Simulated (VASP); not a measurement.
# Sb2Te2O3 (P-3m1) in VASP: single point with PBE

Aim: the single point of Sb2Te2O3 with PBE.

Everything below comes from runs of VASP 6.6.1. Logs are shortened: lines on timing, memory, paths and dates and some standing lists are left out, and cuts for length are marked.

## (1) The cell of the first run

It takes space group P-3m1 (No. 164, trigonal). Conventional cell: a = 4.221 Å, b = 4.221 Å, c = 10.069 Å, α = 90.00°, β = 90.00°, γ = 120.00°. Sb (site symmetry 3m) has 1 O at 1.97 Å within 2.6 Å. Within 3.4 Å of Te (site symmetry 3m) lie 7 O at 2.57 to 3.06 Å and 3 Te at 2.94 Å. Within 2.6 Å of O (site symmetry 3m) lie 1 Sb at 1.97 Å. O (site symmetry -3m) has 6 Te at 2.57 Å and 6 O at 3.31 Å within 3.4 Å.

The cell was generated, and may not be a known phase.

## (2) Single point, PBE

Input file INCAR:

```
ALGO = Normal
EDIFF = 1E-6
ENCUT = 600
GGA = PE
GGA_COMPAT = F
ISIF = 2
ISMEAR = 0
LASPH = T
LCHARG = T
LELF = T
LREAL = F
LVHAR = T
LWAVE = F
NBANDS = 29
NELM = 120
PREC = Accurate
SIGMA = 0.15
```

Input file KPOINTS:

```
k-points
0
Gamma
  4 4 2
```

Input file POSCAR:

```
Sb2Te2O3
1.0
    4.2209675373      0.0000000000      0.0000000000
   -2.1104837687      3.6554651159      0.0000000000
    0.0000000000      0.0000000000     10.0686682063
Sb Te O
2 2 3
Direct
    0.3333333333      0.6666666667      0.5821158066
    0.6666666667      0.3333333333      0.4178841934
    0.6666666667      0.3333333333      0.9179335785
    0.3333333333      0.6666666667      0.0820664215
    0.3333333333      0.6666666667      0.7778494144
    0.6666666667      0.3333333333      0.2221505856
    0.0000000000      0.0000000000      0.0000000000
```

Potentials or basis: VASP PAW PBE potentials, release 64 (Sb, Te, O).

Command:

```bash
cat potpaw_PBE.64/Sb/POTCAR potpaw_PBE.64/Te/POTCAR potpaw_PBE.64/O/POTCAR > POTCAR
mpirun -np 1 vasp_std > vasp.out
```

OUTCAR:

```text
EDIFF = 1E-6
   ENCUT = 600
   GGA = PE
   ISIF = 2
   ISMEAR = 0
   LASPH = T
   LREAL = F
   NELM = 120
   PREC = Accurate

 ion  position               nearest neighbor table
   1  0.333  0.667  0.582-   5 1.97   2 2.95   2 2.95   2 2.95
   2  0.667  0.333  0.418-   6 1.97   1 2.95   1 2.95   1 2.95
   3  0.667  0.333  0.918-   7 2.57   7 2.57   7 2.57   5 2.82   5 2.82   5 2.82   4 2.94   4 2.94
                             4 2.94
   4  0.333  0.667  0.082-   7 2.57   7 2.57   7 2.57   6 2.82   6 2.82   6 2.82   3 2.94   3 2.94
                             3 2.94
   5  0.333  0.667  0.778-   1 1.97   3 2.82   3 2.82   3 2.82
   6  0.667  0.333  0.222-   2 1.97   4 2.82   4 2.82   4 2.82
   7  0.000  0.000  0.000-   3 2.57   4 2.57   3 2.57   4 2.57   3 2.57   4 2.57

  LATTYP: Found a hexagonal cell.
 ALAT       =     4.2209675373
 C/A-ratio  =     2.3853934240

  Lattice vectors:

 A1 = (   4.2209675373,   0.0000000000,   0.0000000000)
 A2 = (  -2.1104837687,   3.6554651159,   0.0000000000)
 A3 = (   0.0000000000,   0.0000000000,  10.0686682063)

Analysis of symmetry for initial positions (statically):
=====================================================================
 Subroutine PRICEL returns:
 Original cell was already a primitive cell.

 Routine SETGRP: Setting up the symmetry group for a
 hexagonal supercell.

 Subroutine GETGRP returns: Found 12 space group operations
 (whereof 12 operations were pure point group operations)
 out of a pool of 24 trial point group operations.

The static configuration has the point symmetry D_3d.

Analysis of symmetry for dynamics (positions and initial velocities):
=====================================================================
 Subroutine PRICEL returns:
 Original cell was already a primitive cell.

 Routine SETGRP: Setting up the symmetry group for a
 hexagonal supercell.

 Subroutine GETGRP returns: Found 12 space group operations
 (whereof 12 operations were pure point group operations)
 out of a pool of 24 trial point group operations.

The dynamic configuration has the point symmetry D_3d.

 Subroutine INISYM returns: Found 12 space group operations
 (whereof 12 operations are pure point group operations),
 and found     1 'primitive' translations

----------------------------------------------------------------------------------------

                                     Primitive cell

  volume of cell :     155.3555

  direct lattice vectors                    reciprocal lattice vectors
     4.220967537  0.000000000  0.000000000     0.236912507  0.136781500  0.000000000
    -2.110483769  3.655465116  0.000000000     0.000000000  0.273562999  0.000000000
     0.000000000  0.000000000 10.068668206     0.000000000  0.000000000  0.099318001

  length of vectors
     4.220967537  4.220967537 10.068668206     0.273562999  0.273562999  0.099318001

  position of ions in fractional coordinates (direct lattice)
     0.333333333  0.666666667  0.582115807
     0.666666667  0.333333333  0.417884193
     0.666666667  0.333333333  0.917933578
     0.333333333  0.666666667  0.082066422
     0.333333333  0.666666667  0.777849414
     0.666666667  0.333333333  0.222150586
     0.000000000  0.000000000  0.000000000

  ion indices of the primitive-cell ions
   primitive index   ion index
                 1           1
                 2           2
                 3           3
                 4           4
                 5           5
                 6           6
                 7           7

----------------------------------------------------------------------------------------

 KPOINTS: k-points

Automatic generation of k-mesh.
 Grid dimensions read from file:
 generate k-points for:    4    4    2

 Generating k-lattice:

  Cartesian coordinates                     Fractional coordinates (reciprocal lattice)
     0.059228127  0.034195375  0.000000000     0.250000000  0.000000000  0.000000000
     0.000000000  0.068390750  0.000000000     0.000000000  0.250000000  0.000000000
     0.000000000  0.000000000  0.049659001     0.000000000  0.000000000  0.500000000

  Length of vectors
     0.068390750  0.068390750  0.049659001

  Shift w.r.t. Gamma in fractional coordinates (k-lattice)
     0.000000000  0.000000000  0.000000000

 Subroutine IBZKPT returns following result:
 ===========================================

 Found      8 irreducible k-points:

 Following reciprocal coordinates:
            Coordinates               Weight
  0.000000  0.000000  0.000000      1.000000
  0.250000  0.000000  0.000000      6.000000
  0.500000  0.000000  0.000000      3.000000
  0.250000  0.250000  0.000000      6.000000
  0.000000  0.000000  0.500000      1.000000
  0.250000  0.000000  0.500000      6.000000
  0.500000  0.000000  0.500000      3.000000
  0.250000  0.250000  0.500000      6.000000
   k-points           NKPTS =      8   k-points in BZ     NKDIM =      8   number of bands    NBANDS=     29
   number of dos      NEDOS =    301   number of ions     NIONS =      7
   total plane-waves  NPLWV = 103680
   dimension x,y,z NGX =    36 NGY =   36 NGZ =   80
   dimension x,y,z NGXF=    72 NGYF=   72 NGZF=  160
   ions per type =               2   2   3
   NGX,Y,Z   is equivalent  to a cutoff of  14.18, 14.18, 13.21 a.u.
   NGXF,Y,Z  is equivalent  to a cutoff of  28.36, 28.36, 26.42 a.u.
 SYSTEM =  unknown system
   PREC   = accura    normal or accurate (medium, high low for compatibility)
   ISTART =      0    job   : 0-new  1-cont  2-samecut
   ICHARG =      2    charge: 1-file 2-atom 10-const
   ISPIN  =      1    spin polarized calculation?
   LNONCOLLINEAR =      F non collinear calculations
   LSORBIT =      F    spin-orbit coupling
   LASPH  =      T    aspherical Exc in radial PAW
   ENCUT  =  600.0 eV  44.10 Ry    6.64 a.u.   8.43  8.43 20.11*2*pi/ulx,y,z
   NELM   =    120;   NELMIN=  2; NELMDL= -5     # of ELM steps
   EDIFF  = 0.1E-05   stopping-criterion for ELM
   LREAL  =      F    real-space projection
   EDIFFG = 0.1E-04   stopping-criterion for IOM
   NSW    =      0    number of steps for IOM
   IBRION =     -1    ionic relax: 0-MD 1-quasi-New 2-CG
   NFREE  =      0    steps in history (QN), initial steepest desc. (CG)
   ISIF   =      2    stress and relaxation
   ISYM   =      2    0-nonsym 1-usesym 2-fastsym
   POTIM  = 0.5000    time-step for ionic-motion
   TEBEG  =    0.0;   TEEND  =   0.0 temperature during run
   PSTRESS=    0.0 pullay stress
   NELECT =      40.0000    total number of electrons
   NUPDOWN=      -1.0000    fix difference up-down
   EMIN   =  10.00;   EMAX   =-10.00  energy-range for DOS
   EFERMI =   0.00;   METHOD = LEGACY
   ISMEAR =     0;   SIGMA  =   0.15  broadening in eV -4-tet -1-fermi 0-gaus
   EFERMI_NEDOS =   21; number of points for ismear=-14 and -15
   IALGO  =     38    algorithm
   IMIX   =      4    mixing-type and parameters
     AMIX     =   0.40;   BMIX     =  1.00
     AMIX_MAG =   1.60;   BMIX_MAG =  1.00
  volume/ion in A,a.u.               =      22.19       149.77
  Fermi-wavevector in a.u.,A,eV,Ry     =   1.041484  1.968119 14.758089  1.084689
  Thomas-Fermi vector in A             =   2.176107
   LORBIT       =      0    0 simple, 1 ext, 2 COOP (PROOUT), +10 PAW based schemes
   GGA     = PE    functional components
   LHFCALC =     F    Hartree Fock is set to
   AEXX    =    0.0000 exact exchange contribution
   IVDW    =     0    specifies the selected vdW correction
   LEPSILON=     F    determine dielectric tensor
   LRPA    =     F    only Hartree local field effects (RPA)
 non-spin polarized calculation
 Gauss-broadening in eV      SIGMA  =   0.15
  energy-cutoff  :      600.00
  volume of cell :      155.36
 maximum number of plane-waves:      5231
 NGX is ok and might be reduce to    36

 number of electron      40.0000005 magnetization

 Free energy of the ion-electron system (eV)
  ---------------------------------------------------
  ext. energy  EPLUGINS =         0.00000000
  ---------------------------------------------------
  free energy    TOTEN  =       -29.79808803 eV

  energy without entropy =      -29.76897587  energy(sigma->0) =      -29.78353195

 E-fermi :   5.5919     XC(G=0):  -9.3457

 val. band max:        5.4351979406   @ k =   0.0000   0.0000   0.0000
 cond. band min:       5.6090912414   @ k =   0.2500   0.0000   0.0000
 fundamental gap:      0.1738933008
 Fermi energy:         5.5919216337

 k-point     1 :       0.0000    0.0000    0.0000
  band No.  band energies     occupation
      1     -12.9013      2.00000
      2     -12.3731      2.00000
      3     -12.1795      2.00000
      4      -6.5114      2.00000
      5      -5.6802      2.00000
      6      -4.0214      2.00000
[... 21 lines left out ...]
     28       9.3361      0.00000
     29      12.3886      0.00000

 k-point     2 :       0.2500    0.0000    0.0000
  band No.  band energies     occupation
      1     -12.6615      2.00000
      2     -12.3356      2.00000
      3     -12.1556      2.00000
      4      -6.7154      2.00000
      5      -5.1995      2.00000
      6      -4.4366      2.00000
[... 21 lines left out ...]
     28      10.1342      0.00000
     29      11.5873      0.00000

 k-point     3 :       0.5000    0.0000    0.0000
  band No.  band energies     occupation
      1     -12.3442      2.00000
      2     -12.3285      2.00000
      3     -12.1451      2.00000
      4      -6.9579      2.00000
      5      -5.0316      2.00000
      6      -4.1700      2.00000
[... 126 lines left out ...]
      5      -5.0377      2.00000
      6      -4.1807      2.00000
[... 21 lines left out ...]
     28      11.1725      0.00000
     29      11.7039      0.00000

 k-point     8 :       0.2500    0.2500    0.5000
  band No.  band energies     occupation
      1     -12.3774      2.00000
      2     -12.3115      2.00000
      3     -12.1323      2.00000
      4      -6.7119      2.00000
      5      -5.4873      2.00000
      6      -4.2595      2.00000
[... 21 lines left out ...]
     28      10.2495      0.00000
     29      11.8663      0.00000

------------------------ aborting loop because EDIFF is reached ----------------------------------------

  FORCE on cell =-STRESS in cart. coord.  units (eV):
  Direction    XX          YY          ZZ          XY          YZ          ZX
  --------------------------------------------------------------------------------------
  -------------------------------------------------------------------------------------
  Total        0.0561793      0.0561793      0.2657906     -0.0000000      0.0000000      0.0000000
  in kB        0.5793756      0.5793756      2.7410916     -0.0000000      0.0000000      0.0000000
  external PRESSURE =       1.2999476 kB  Pullay stress =       0.0000000 kB

 VOLUME and BASIS-vectors are now :
 -----------------------------------------------------------------------------
  energy-cutoff  :      600.00
  volume of cell :      155.36
      direct lattice vectors                 reciprocal lattice vectors
     4.220967537  0.000000000  0.000000000     0.236912507  0.136781500  0.000000000
    -2.110483769  3.655465116  0.000000000     0.000000000  0.273562999  0.000000000
     0.000000000  0.000000000 10.068668206     0.000000000  0.000000000  0.099318001

 POSITION                                       TOTAL-FORCE (eV/Angst)
 -----------------------------------------------------------------------------------
     -0.00000      2.43698      5.86113         0.000000     -0.000000     -0.081459
      2.11048      1.21849      4.20754        -0.000000      0.000000      0.081459
      2.11048      1.21849      9.24237         0.000000     -0.000000      0.004300
     -0.00000      2.43698      0.82630        -0.000000      0.000000     -0.004300
     -0.00000      2.43698      7.83191        -0.000000      0.000000      0.112555
      2.11048      1.21849      2.23676         0.000000     -0.000000     -0.112555
      0.00000      0.00000      0.00000         0.000000      0.000000      0.000000
 -----------------------------------------------------------------------------------
    total drift:                                0.000000     -0.000000     -0.000000

  FREE ENERGIE OF THE ION-ELECTRON SYSTEM (eV)
  ---------------------------------------------------
  free  energy   TOTEN  =       -29.7980880260 eV

  energy  without entropy=      -29.7689758715  energy(sigma->0) =      -29.78353195
```

Run time: 85 s. Hardware: 1 thread of Intel Xeon 8481C, shared host; peak memory 0.32 GiB.

Results:

* Free energy: -29.7981 eV
* Pressure: 0.1 GPa
* Largest force: 0.113 eV/Å
* Band gap on the k mesh: zero (bands 20 and 21 overlap by 0.91 eV)

Forces on the atoms (eV/Å):
```
Sb   0.000  0.000 -0.081
Sb   0.000  0.000  0.081
Te   0.000  0.000  0.004
Te   0.000  0.000 -0.004
O    0.000  0.000  0.113
O    0.000  0.000 -0.113
O    0.000  0.000  0.000
```

Caveat: the k points lie up to 0.43 Å⁻¹ apart, too coarse for converged energies and pressures of a metal; spin-orbit coupling is left out, which moves the levels of the heavy elements.

The gap in the log of VASP goes by the Fermi energy; the results here count the filled bands.